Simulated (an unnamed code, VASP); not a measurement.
## Al: VASP beside the unnamed code

```
Al
1.0
     5.72756    0.00000    0.00000
     0.00000    5.72756    0.00000
     0.00000    0.00000   22.57500
Al
16
Direct
  0.25000 0.25000 0.11074
  0.75000 0.25000 0.11074
  0.25000 0.75000 0.11074
  0.75000 0.75000 0.11074
  0.00000 0.00000 0.20044
  0.50000 0.00000 0.20044
  0.00000 0.50000 0.20044
  0.50000 0.50000 0.20044
  0.25000 0.24997 0.28701
  0.74975 0.25005 0.28697
  0.25001 0.75005 0.28702
  0.74982 0.74987 0.28700
  0.99973 0.00040 0.37586
  0.50009 0.99966 0.37598
  0.99966 0.50025 0.37588
  0.49966 0.49960 0.37601
```

Alike in both runs: task single point; functional RPBE; k mesh 6 × 6 × 1; occupations methfessel-paxton of order 1, width 0.1 eV; no spin polarisation.

|  | VASP | unnamed code |
| --- | --- | --- |
| version | VASP 6.6.1 | unnamed code |
| potentials or method | VASP PAW PBE potentials, release 64 (Al) | scalar-relativistic, plane waves, PAW |
| plane-wave cutoff (eV) | 400 | 420 |
| valence electrons in the cell | 48 | 48 |

|  | VASP | unnamed code | unnamed code less VASP |
| --- | --- | --- | --- |
| rms of the force components (eV/Å) | 0.069 | 0.073 | +0.0040 |

VASP's potentials were made for PBE, not for RPBE. Atom by atom the forces differ by 0.004 eV/Å (rms over components). With one functional, cell and mesh, what is left measures potentials, basis and numerics.

Time and hardware:

|  | VASP | unnamed code |
| --- | --- | --- |
| wall time | not given | 13 s |
| run on | 1 core | 2 threads |
| processor | virtual AMD Turin | AMD EPYC 7R13 (Zen 3) |
| GPUs | none | 1 NVIDIA H100 GPU |
| launch command | `mpirun -np 1 vasp_std > vasp.out` | not recorded |

Each run was timed once on a host shared with other jobs, which can slow it. A run may also have computed things that aren't shown. The unnamed code was a development build.
